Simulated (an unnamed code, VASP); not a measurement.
InAs: VASP beside the unnamed code

```
In As
1.0
     0.00000    3.01302    3.01302
     3.01302    0.00000    3.01302
     3.01302    3.01302    0.00000
In As
1 1
Direct
  0.25000 0.25000 0.25000
  0.00000 0.00000 0.00000
```

Alike in both runs: functional LDA; k mesh 10 × 10 × 10; occupations gaussian, width 0.1 eV; no spin polarisation.

The unnamed code relaxed the structure, and its values are those at the end. VASP's run is a single point on that final structure, the one shown.

|  | VASP | unnamed code |
| --- | --- | --- |
| version | VASP 6.6.1 | unnamed code |
| potentials or method | VASP PAW LDA potentials, release 64 (In_d, As), cutoff 520 eV | scalar-relativistic, plane waves, PAW |
| valence electrons in the cell | 18 | 28 |

```tsv
	VASP	unnamed code	unnamed code less VASP
gap on the k mesh at the Fermi level (eV)	none	none	-
pressure (GPa)	0.1	0.0	-0.15
```

LDA's correlation is that of Perdew and Zunger in VASP and of Perdew and Wang (1992) in the unnamed code. A gap of «none» marks a metal or a gap that the smearing closes. VASP's potentials hold 18 valence electrons a cell and the unnamed code's 28, so a difference there can come from the potentials and not from the codes.

How long it took:

|  | VASP | unnamed code |
| --- | --- | --- |
| wall time | not given | 6.3 s |
| run on | 1 core | 4 threads |
| processor | AMD EPYC 7R13 | Intel Xeon 6975P-C (Granite Rapids) |
| launch command | `mpirun -np 1 vasp_std > vasp.out` | `dft run input.yaml --threads 4 --pin off --max-ram 10240MiB --backend cpu --events-out ev --progress --plain --runs-dir out` |

Each run was timed once on a host shared with other jobs, which can slow it. The unnamed code's time covers its whole relaxation, of 5 steps. The unnamed code was a development build. These times show the scale of the cost.
